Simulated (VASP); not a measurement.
# B (Pm-3m) in VASP: further runs

Aim: see how the results for B move with the level of theory and the settings. Levels: PBE0, r2SCAN0, PBEsol-based global hybrid with 25 % exact exchange. Tasks: single point.

Everything below comes from runs of VASP 6.6.1. Logs are shortened: lines on timing, memory, paths and dates and some standing lists are left out, and cuts for length are marked.

### Step 1. The cell of the first run

It takes space group Pm-3m (No. 221, cubic). The conventional cell has a = 1.885 Å, b = 1.885 Å, c = 1.885 Å, α = 90.00°, β = 90.00°, γ = 90.00°. Within 2.5 Å of B (site symmetry m-3m) lie 6 B at 1.89 Å.

This isn't the form of B at room conditions, which is rhombohedral.

### Step 2. Single point, PBE0

File POSCAR:

```
B
1.0
    1.8852400000      0.0000000000      0.0000000000
    0.0000000000      1.8852400000      0.0000000000
    0.0000000000      0.0000000000      1.8852400000
B
1
Direct
    0.5000000000      0.5000000000      0.5000000000
```

File INCAR.step1:

```
PREC = Accurate ; ENCUT = 420
EDIFF = 1E-5 ; ISMEAR = -1
SIGMA = 0.05 ; LREAL = F
LASPH = T ; NELM = 120
ALGO = Normal ; ISIF = 2
LWAVE = T ; NBANDS = 8
GGA = PE ; GGA_COMPAT = F
```

File INCAR.step2:

```
PREC = Accurate ; ENCUT = 420
EDIFF = 1E-6 ; ISMEAR = -1
SIGMA = 0.05 ; LREAL = F
LASPH = T ; NELM = 120
ALGO = Normal ; ISIF = 2
LWAVE = F ; LCHARG = T
GGA = PE ; LHFCALC = T
AEXX = 0.25 ; PRECFOCK = Normal
LELF = T ; LVHAR = T
NBANDS = 8 ; ISTART = 1
GGA_COMPAT = F
```

File KPOINTS:

```
regular mesh
0
Gamma
  8 8 8
```

Potentials or basis: VASP PAW PBE potentials, release 64 (B).

Run with:

```bash
$ cat potpaw_PBE.64/B/POTCAR > POTCAR
$ cp INCAR.step1 INCAR
$ mpirun -np 1 vasp_std > vasp.out
$ cp INCAR.step2 INCAR
$ mpirun -np 1 vasp_std > vasp.out
```

OUTCAR:

```text
PREC = Accurate
   ENCUT = 420
   EDIFF = 1E-6
   ISMEAR = -1
   LREAL = F
   LASPH = T
   NELM = 120
   ISIF = 2
   GGA = PE
   LHFCALC = T
   AEXX = 0.25
   PRECFOCK = Normal
   ISTART = 1

 ion  position               nearest neighbor table
   1  0.500  0.500  0.500-

  LATTYP: Found a simple cubic cell.
 ALAT       =     1.8852400000

  Lattice vectors:

 A1 = (   1.8852400000,   0.0000000000,   0.0000000000)
 A2 = (   0.0000000000,   1.8852400000,   0.0000000000)
 A3 = (   0.0000000000,   0.0000000000,   1.8852400000)

Analysis of symmetry for initial positions (statically):
=====================================================================
 Subroutine PRICEL returns:
 Original cell was already a primitive cell.

 Routine SETGRP: Setting up the symmetry group for a
 simple cubic supercell.

 Subroutine GETGRP returns: Found 48 space group operations
 (whereof 48 operations were pure point group operations)
 out of a pool of 48 trial point group operations.

The static configuration has the point symmetry O_h .

Analysis of symmetry for dynamics (positions and initial velocities):
=====================================================================
 Subroutine PRICEL returns:
 Original cell was already a primitive cell.

 Routine SETGRP: Setting up the symmetry group for a
 simple cubic supercell.

 Subroutine GETGRP returns: Found 48 space group operations
 (whereof 48 operations were pure point group operations)
 out of a pool of 48 trial point group operations.

The dynamic configuration has the point symmetry O_h .

 Subroutine INISYM returns: Found 48 space group operations
 (whereof 48 operations are pure point group operations),
 and found     1 'primitive' translations

----------------------------------------------------------------------------------------

                                     Primitive cell

  volume of cell :       6.7004

  direct lattice vectors                    reciprocal lattice vectors
     1.885240000  0.000000000  0.000000000     0.530436443  0.000000000  0.000000000
     0.000000000  1.885240000  0.000000000     0.000000000  0.530436443  0.000000000
     0.000000000  0.000000000  1.885240000     0.000000000  0.000000000  0.530436443

  length of vectors
     1.885240000  1.885240000  1.885240000     0.530436443  0.530436443  0.530436443

  position of ions in fractional coordinates (direct lattice)
     0.500000000  0.500000000  0.500000000

  ion indices of the primitive-cell ions
   primitive index   ion index
                 1           1

----------------------------------------------------------------------------------------

 KPOINTS: regular mesh

Automatic generation of k-mesh.
 Grid dimensions read from file:
 generate k-points for:    8    8    8

 Generating k-lattice:

  Cartesian coordinates                     Fractional coordinates (reciprocal lattice)
     0.066304555  0.000000000  0.000000000     0.125000000  0.000000000  0.000000000
     0.000000000  0.066304555  0.000000000     0.000000000  0.125000000  0.000000000
     0.000000000  0.000000000  0.066304555     0.000000000  0.000000000  0.125000000

  Length of vectors
     0.066304555  0.066304555  0.066304555

  Shift w.r.t. Gamma in fractional coordinates (k-lattice)
     0.000000000  0.000000000  0.000000000

 Subroutine IBZKPT returns following result:
 ===========================================

 Found     35 irreducible k-points:

 Following reciprocal coordinates:
            Coordinates               Weight
  0.000000  0.000000  0.000000      1.000000
  0.125000  0.000000  0.000000      6.000000
  0.250000  0.000000  0.000000      6.000000
  0.375000  0.000000  0.000000      6.000000
  0.500000  0.000000  0.000000      3.000000
  0.125000  0.125000  0.000000     12.000000
[... 16 lines left out ...]
  0.375000  0.375000  0.125000     24.000000
  0.500000  0.375000  0.125000     24.000000
 [... further k-points ...]
   k-points           NKPTS =     35   k-points in BZ     NKDIM =    512   number of bands    NBANDS=      8
   number of dos      NEDOS =    301   number of ions     NIONS =      1
   total plane-waves  NPLWV =   2744
   dimension x,y,z NGX =    14 NGY =   14 NGZ =   14
   dimension x,y,z NGXF=    28 NGYF=   28 NGZF=   28
   ions per type =               1
   NGX,Y,Z   is equivalent  to a cutoff of  12.35, 12.35, 12.35 a.u.
   NGXF,Y,Z  is equivalent  to a cutoff of  24.69, 24.69, 24.69 a.u.
 SYSTEM =  unknown system
   PREC   = accura    normal or accurate (medium, high low for compatibility)
   ISTART =      1    job   : 0-new  1-cont  2-samecut
   ICHARG =      0    charge: 1-file 2-atom 10-const
   ISPIN  =      1    spin polarized calculation?
   LNONCOLLINEAR =      F non collinear calculations
   LSORBIT =      F    spin-orbit coupling
   LASPH  =      T    aspherical Exc in radial PAW
   ENCUT  =  420.0 eV  30.87 Ry    5.56 a.u.   3.15  3.15  3.15*2*pi/ulx,y,z
   NELM   =    120;   NELMIN=  2; NELMDL=  0     # of ELM steps
   EDIFF  = 0.1E-05   stopping-criterion for ELM
   LREAL  =      F    real-space projection
   EDIFFG = 0.1E-04   stopping-criterion for IOM
   NSW    =      0    number of steps for IOM
   IBRION =     -1    ionic relax: 0-MD 1-quasi-New 2-CG
   NFREE  =      0    steps in history (QN), initial steepest desc. (CG)
   ISIF   =      2    stress and relaxation
   ISYM   =      3    0-nonsym 1-usesym 2-fastsym
   POTIM  = 0.5000    time-step for ionic-motion
   TEBEG  =    0.0;   TEEND  =   0.0 temperature during run
   PSTRESS=    0.0 pullay stress
   NELECT =       3.0000    total number of electrons
   NUPDOWN=      -1.0000    fix difference up-down
   EMIN   =  10.00;   EMAX   =-10.00  energy-range for DOS
   EFERMI =   0.00;   METHOD = LEGACY
   ISMEAR =    -1;   SIGMA  =   0.05  broadening in eV -4-tet -1-fermi 0-gaus
   EFERMI_NEDOS =   21; number of points for ismear=-14 and -15
   IALGO  =     38    algorithm
   IMIX   =      1    mixing-type and parameters
     AMIX     =   0.40;   BMIX     =  1.00
     AMIX_MAG =   1.60;   BMIX_MAG =  1.00
  volume/ion in A,a.u.               =       6.70        45.22
  Fermi-wavevector in a.u.,A,eV,Ry     =   1.252416  2.366723 21.341361  1.568546
  Thomas-Fermi vector in A             =   2.386317
   LORBIT       =      0    0 simple, 1 ext, 2 COOP (PROOUT), +10 PAW based schemes
   GGA     = PE    functional components
   LHFCALC =     T    Hartree Fock is set to
   PRECFOCK=normal    Normal, Fast or Accurate (Low or Medium for compatibility)
   ENCUT4O =  -1.0   cutoff for four orbital integrals eV
   NKREDX  =     1    reduce k-point grid by
   NKREDY  =     1    reduce k-point grid by
   NKREDZ  =     1    reduce k-point grid by
   AEXX    =    0.2500 exact exchange contribution
   HFSCREEN=    0.0000 screening length (either q_TF or 0.3 A-1)
   HFSCREENC=   0.0000 screening length for correlation (either q_TF or 0.3 A-1)
   ENCUTFOCK=  -1.0 apply spherical cutoff to Coloumb kernel
   IVDW    =     0    specifies the selected vdW correction
   LEPSILON=     F    determine dielectric tensor
   LRPA    =     F    only Hartree local field effects (RPA)
 non-spin polarized calculation
  energy-cutoff  :      420.00
  volume of cell :        6.70
 maximum number of plane-waves:       140
 NGX is ok and might be reduce to    14

 number of electron       3.0000000 magnetization

 Free energy of the ion-electron system (eV)
  ---------------------------------------------------
  ext. energy  EPLUGINS =         0.00000000
  ---------------------------------------------------
  free energy    TOTEN  =        -6.47287297 eV

  energy without entropy =       -6.47192254  energy(sigma->0) =       -6.47239776

 E-fermi :   6.2501     XC(G=0):  -9.7209

 val. band max:        6.0575691909   @ k =   0.3750   0.2500   0.1250
 cond. band min:       7.0178485631   @ k =   0.3750   0.3750   0.1250
 fundamental gap:      0.9602793722
 Fermi energy:         6.2501170798

 k-point     1 :       0.0000    0.0000    0.0000
  band No.  band energies     occupation
      1     -11.3836      2.00000
      2      22.4737      0.00000
      3      22.4737      0.00000
      4      22.4737      0.00000
      5      32.6938      0.00000
      6      32.6938      0.00000
      7      41.8737      0.00000
      8      62.5230      0.00000

 k-point     2 :       0.1250    0.0000    0.0000
  band No.  band energies     occupation
      1     -10.7968      2.00000
      2      17.9066      0.00000
      3      22.9358      0.00000
      4      22.9358      0.00000
      5      33.3336      0.00000
      6      37.5255      0.00000
      7      41.7704      0.00000
      8      58.7917      0.00000

 k-point     3 :       0.2500    0.0000    0.0000
  band No.  band energies     occupation
      1      -9.0372      2.00000
      2      10.9411      0.00000
      3      24.2001      0.00000
      4      24.2001      0.00000
      5      35.2127      0.00000
      6      39.9703      0.00000
      7      46.1791      0.00000
      8      52.3834      0.00000

 k-point     4 :       0.3750    0.0000    0.0000
  band No.  band energies     occupation
      1      -6.1214      2.00000
      2       3.7468      2.00000
      3      25.7800      0.00000
      4      25.7800      0.00000
      5      38.0924      0.00000
      6      39.2042      0.00000
      7      47.3092      0.00000
      8      47.3092      0.00000

 k-point     5 :       0.5000    0.0000    0.0000
  band No.  band energies     occupation
      1      -2.8430      2.00000
      2      -0.8324      2.00000
      3      26.5874      0.00000
      4      26.5874      0.00000
      5      38.8472      0.00000
      6      40.2683      0.00000
      7      45.3038      0.00000
      8      45.3038      0.00000
[... 177 lines left out ...]
 k-point    22 :       0.5000    0.2500    0.1250
  band No.  band energies     occupation
      1       0.3663      2.00000
      2       1.4752      2.00000
      3      18.3280      0.00000
      4      26.1377      0.00000
      5      27.1750      0.00000
      6      37.1205      0.00000
      7      47.0177      0.00000
      8      52.8858      0.00000

 k-point    23 :       0.3750    0.3750    0.1250
  band No.  band energies     occupation
      1      -0.3454      2.00000
      2       7.0178      0.00000
      3      13.8009      0.00000
      4      22.6029      0.00000
      5      27.8060      0.00000
      6      40.4040      0.00000
      7      42.8357      0.00000
      8      54.8724      0.00000

 k-point    24 :       0.5000    0.3750    0.1250
  band No.  band energies     occupation
      1       3.1510      2.00000
      2       3.5375      2.00000
      3      14.2008      0.00000
      4      19.7286      0.00000
      5      28.5342      0.00000
      6      39.6905      0.00000
      7      43.2741      0.00000
      8      52.8700      0.00000

 [... further k-points ...]

------------------------ aborting loop because EDIFF is reached ----------------------------------------

  FORCE on cell =-STRESS in cart. coord.  units (eV):
  Direction    XX          YY          ZZ          XY          YZ          ZX
  --------------------------------------------------------------------------------------
  -------------------------------------------------------------------------------------
  Total       -0.0577997     -0.0577997     -0.0577997     -0.0000000     -0.0000000      0.0000000
  in kB      -13.8208985    -13.8208985    -13.8208985     -0.0000000     -0.0000000      0.0000000
  external PRESSURE =     -13.8208985 kB  Pullay stress =       0.0000000 kB

 VOLUME and BASIS-vectors are now :
 -----------------------------------------------------------------------------
  energy-cutoff  :      420.00
  volume of cell :        6.70
      direct lattice vectors                 reciprocal lattice vectors
     1.885240000  0.000000000  0.000000000     0.530436443  0.000000000  0.000000000
     0.000000000  1.885240000  0.000000000     0.000000000  0.530436443  0.000000000
     0.000000000  0.000000000  1.885240000     0.000000000  0.000000000  0.530436443

 POSITION                                       TOTAL-FORCE (eV/Angst)
 -----------------------------------------------------------------------------------
      0.94262      0.94262      0.94262         0.000000      0.000000      0.000000
 -----------------------------------------------------------------------------------
    total drift:                                0.000000      0.000000      0.000000

  FREE ENERGIE OF THE ION-ELECTRON SYSTEM (eV)
  ---------------------------------------------------
  free  energy   TOTEN  =        -6.4728729739 eV

  energy  without entropy=       -6.4719225381  energy(sigma->0) =       -6.47239776
```

It took 86 s on 1 thread of Intel Xeon 8481C, shared host; peak memory 0.11 GiB.

What came out:

* Free energy: -6.4729 eV
* Pressure: -1.4 GPa
* Band gap on the k mesh: zero (an odd number of electrons rules out a gap without spin polarisation)

Caveat: the k points lie up to 0.42 Å⁻¹ apart, too coarse for converged energies and pressures of a metal; the PAW data sets were made with another functional, which shifts forces and pressure a little; an odd number of electrons without spin polarisation forces a metal; a magnetic or distorted state may lie lower.

### Step 3. Single point, r2SCAN0

POSCAR is that of step 2.

File INCAR.step1:

```
ALGO     = Normal         # electronic algorithm
EDIFF    = 1E-5           # SCF threshold, eV
ENCUT    = 460            # plane-wave cutoff, eV
GGA      = PE             # functional
GGA_COMPAT= False        
ISIF     = 2              # what is computed and relaxed
ISMEAR   = -1             # smearing method
LASPH    = True           # aspherical terms in the spheres
LREAL    = False          # projectors in reciprocal space
LWAVE    = True           # write WAVECAR
NBANDS   = 8              # bands
NELM     = 120            # most SCF steps
PREC     = Accurate       # precision mode
SIGMA    = 0.05           # smearing width, eV
```

File INCAR.step2:

```
AEXX     = 0.25           # exact-exchange fraction
ALGO     = Normal         # electronic algorithm
EDIFF    = 1E-6           # SCF threshold, eV
ENCUT    = 460            # plane-wave cutoff, eV
GGA_COMPAT= False        
ISIF     = 2              # what is computed and relaxed
ISMEAR   = -1             # smearing method
ISTART   = 1            
LASPH    = True           # aspherical terms in the spheres
LCHARG   = True           # write CHGCAR
LELF     = True           # ELF
LHFCALC  = True           # exact exchange
LMIXTAU  = True         
LREAL    = False          # projectors in reciprocal space
LVHAR    = True         
LWAVE    = False          # write WAVECAR
METAGGA  = R2SCAN         # meta-GGA
NBANDS   = 8              # bands
NELM     = 120            # most SCF steps
PREC     = Accurate       # precision mode
PRECFOCK = Normal       
SIGMA    = 0.05           # smearing width, eV
```

File KPOINTS:

```
k-points
0
Gamma
  7 7 7
```

Potentials or basis: VASP PAW PBE potentials, release 64 (B).

Run with:

```bash
$ cat potpaw_PBE.64/B/POTCAR > POTCAR
$ cp INCAR.step1 INCAR
$ mpirun -np 1 vasp_std > vasp.out
$ cp INCAR.step2 INCAR
$ mpirun -np 1 vasp_std > vasp.out
```

Wall time 52 s (1 thread of AMD EPYC (Zen 3), shared host); peak memory 0.08 GiB.

It converged, with:

| Item | Value |
| --- | --- |
| Free energy | -7.0106 eV |
| Pressure | -5.0 GPa |
| Band gap on the k mesh | zero (an odd number of electrons rules out a gap without spin polarisation) |

Levels at points of the mesh, in eV from the Fermi level:
```tsv
k point	band 1	band 2	band 3	band 4	band 5	band 6
(0.00, 0.00, 0.00)	-18.74	16.38	16.38	16.38	26.61	26.61
```

Caveat: the k points lie up to 0.48 Å⁻¹ apart, too coarse for converged energies and pressures of a metal; the PAW data sets were made with another functional, which shifts forces and pressure a little; an odd number of electrons without spin polarisation forces a metal; a magnetic or distorted state may lie lower.

### Step 4. Single point, PBEsol-based global hybrid with 25 % exact exchange

POSCAR is that of step 3.

File INCAR.step1:

```
PREC     = Accurate       # precision mode
ENCUT    = 420            # plane-wave cutoff, eV
EDIFF    = 1E-5           # SCF threshold, eV
ISMEAR   = -1             # smearing method
SIGMA    = 0.05           # smearing width, eV
LREAL    = False          # projectors in reciprocal space
LASPH    = True           # aspherical terms in the spheres
NELM     = 120            # most SCF steps
ALGO     = Normal         # electronic algorithm
ISIF     = 2              # what is computed and relaxed
LWAVE    = True           # write WAVECAR
LCHARG   = False          # write CHGCAR
NBANDS   = 8              # bands
GGA      = PE             # functional
GGA_COMPAT= False
```

File INCAR.step2:

```
PREC     = Accurate       # precision mode
ENCUT    = 420            # plane-wave cutoff, eV
EDIFF    = 1E-6           # SCF threshold, eV
ISMEAR   = -1             # smearing method
SIGMA    = 0.05           # smearing width, eV
LREAL    = False          # projectors in reciprocal space
LASPH    = True           # aspherical terms in the spheres
NELM     = 120            # most SCF steps
ALGO     = Normal         # electronic algorithm
ISIF     = 2              # what is computed and relaxed
LWAVE    = False          # write WAVECAR
LCHARG   = False          # write CHGCAR
GGA      = PS             # functional
LHFCALC  = True           # exact exchange
AEXX     = 0.25           # exact-exchange fraction
PRECFOCK = Normal       
NBANDS   = 8              # bands
ISTART   = 1            
GGA_COMPAT= False
```

File KPOINTS:

```
Automatic mesh
0
Gamma
  7 7 7
```

Run with:

```bash
$ cat potpaw_PBE.64/B/POTCAR > POTCAR
$ cp INCAR.step1 INCAR
$ mpirun -np 1 vasp_std > vasp.out
$ cp INCAR.step2 INCAR
$ mpirun -np 1 vasp_std > vasp.out
```

Wall time 17 s (1 thread of Intel Xeon (Emerald Rapids), shared host); peak memory 0.11 GiB.

It converged, with:

```yaml
Free_energy: -6.8524 eV
Pressure: -6.6 GPa
Band_gap_on_the_k_mesh: zero (an odd number of electrons rules out a gap without spin polarisation)
```

Levels at points of the mesh, in eV from the Fermi level:
```
           k point  band 1  band 2  band 3  band 4
(0.00, 0.00, 0.00)  -18.08   15.79   15.79   15.79
```

Caveat: the k points lie up to 0.48 Å⁻¹ apart, too coarse for converged energies and pressures of a metal; the PAW data sets were made with another functional, which shifts forces and pressure a little; an odd number of electrons without spin polarisation forces a metal; a magnetic or distorted state may lie lower.

### Step 5. The runs side by side

| level | k mesh | cutoff (eV) | gap on the mesh (eV) | pressure (GPa) |
| --- | --- | --- | --- | --- |
| PBE0 | 8 × 8 × 8 | 420 | none | -1.4 |
| r2SCAN0 | 7 × 7 × 7 | 460 | none | -5.0 |
| PBEsol-based global hybrid with 25 % exact exchange | 7 × 7 × 7 | 420 | none | -6.6 |

Alike in all rows: task single point; potentials or basis VASP PAW PBE potentials, release 64 (B); no spin polarisation; cell as given; smearing fermi-dirac 0.05 eV.

Caveats: all runs use coarse meshes; the PAW data sets were made with another functional, which shifts forces and pressure a little; an odd number of electrons without spin polarisation forces a metal; a magnetic or distorted state may lie lower.

Total energies depend on the potentials used, so only differences within one code and one set of settings carry meaning.

The gap in the log of VASP goes by the Fermi energy; the results here count the filled bands.